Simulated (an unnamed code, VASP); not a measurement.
**W3O: VASP beside the unnamed code**

```
W O
1.0
     5.07988    0.00000    0.00000
     0.00000    5.07988    0.00000
     0.00000    0.00000    5.27526
W O
6 2
Direct
  0.50000 0.75000 0.00000
  0.00000 0.50000 0.75000
  0.25000 0.00000 0.50000
  0.50000 0.25000 0.00000
  0.00000 0.50000 0.25000
  0.75000 0.00000 0.50000
  0.50000 0.50000 0.50000
  0.00000 0.00000 0.00000
```

Change from the starting cell: strain +0.040 along x and y, +0.080 along z, atoms carried along.

Alike in both runs: task single point; functional PBE; k mesh 8 × 8 × 8; occupations gaussian, width 0.15 eV; no spin polarisation.

|  | VASP | unnamed code |
| --- | --- | --- |
| version | VASP 6.6.1 | unnamed code |
| potentials or method | VASP PAW PBE potentials, release 64 (W_sv, O) | scalar-relativistic, plane waves, PAW |
| plane-wave cutoff (eV) | 520 | 420 |
| valence electrons in the cell | 96 | 96 |

|  | VASP | unnamed code | unnamed code less VASP |
| --- | --- | --- | --- |
| gap on the k mesh at the Fermi level (eV) | none | none | - |
| pressure (GPa) | -27.0 | -27.2 | -0.23 |
| traceless stress, the component that is largest in VASP (GPa) | -0.33 | -0.20 | +0.124 |
| rms of the force components (eV/Å) | 0.155 | 0.154 | -0.0008 |

Atom by atom the forces differ by 0.001 eV/Å (rms over components). A gap of «none» marks a metal or a gap that the smearing closes. The functional is the same, so the differences come from potentials, cutoffs and numerics.

Neither program's run includes spin-orbit coupling.

How long it took:

- unnamed code: 29 s of wall time on 2 threads of an Intel Xeon at 2.5 GHz (Skylake/Cascade Lake), started by `dft run input.yaml --threads 2 --pin off --max-ram 5120MiB --backend cpu --events-out ev --progress --plain --runs-dir out`.

Each run was timed once on a host shared with other jobs, which can slow it. A run may also have computed things that aren't shown. The unnamed code was a development build.
